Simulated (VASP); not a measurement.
A run of VASP 6.6.1 is set up as follows.

File INCAR:

```
PREC = Accurate
ENCUT = 520
EDIFF = 1E-6
ISMEAR = -1
SIGMA = 0.03
LREAL = False
LASPH = True
NELM = 150
ALGO = Normal
ISIF = 2
LWAVE = False
LCHARG = True
ISPIN = 2
MAGMOM = 0 0
LORBIT = 11
NUPDOWN = 0.0
LMAXMIX = 4
LDAU = True
LDAUTYPE = 2
LDAUL = -1 2
LDAUU = 0 1
LDAUJ = 0 0
LDAUPRINT = 1
LELF = True
LVHAR = True
NBANDS = 18
```

Contents of KPOINTS:

```
regular mesh
0
Gamma
  13 13 6
```

The input POSCAR:

```
MgTi
1.0
    2.8943431265      0.0000000000      0.0000000000
   -1.4471715632      2.5065746748      0.0000000000
    0.0000000000      0.0000000000      5.2589210000
Mg Ti
1 1
Direct
    0.0000000000      0.0000000000      0.0000000000
    0.6666666667      0.3333333333      0.5000000000
```

Potentials or basis: VASP PAW LDA potentials, release 64 (Mg, Ti_sv).

Launch:

```bash
$ cat potpaw_LDA.64/Mg/POTCAR potpaw_LDA.64/Ti_sv/POTCAR > POTCAR
$ mpirun -np 1 vasp_std > vasp.out
```

Question: What does it give for the pressure?

Answer: -4.7 GPa.

Stress tensor (GPa, compression positive):
```
-4.47  0.00  0.00
 0.00 -4.47  0.00
 0.00  0.00 -5.11
```

Caveat: the cell stands under tension; the total moment is fixed, so each spin has its own Fermi level; the U is typed as a test and isn't derived for this compound.

The LDA+U single point behind this (2 atoms in its input) took 79 s on one MPI rank of Intel Xeon 8259CL. The host was shared with other jobs, which can slow a run.
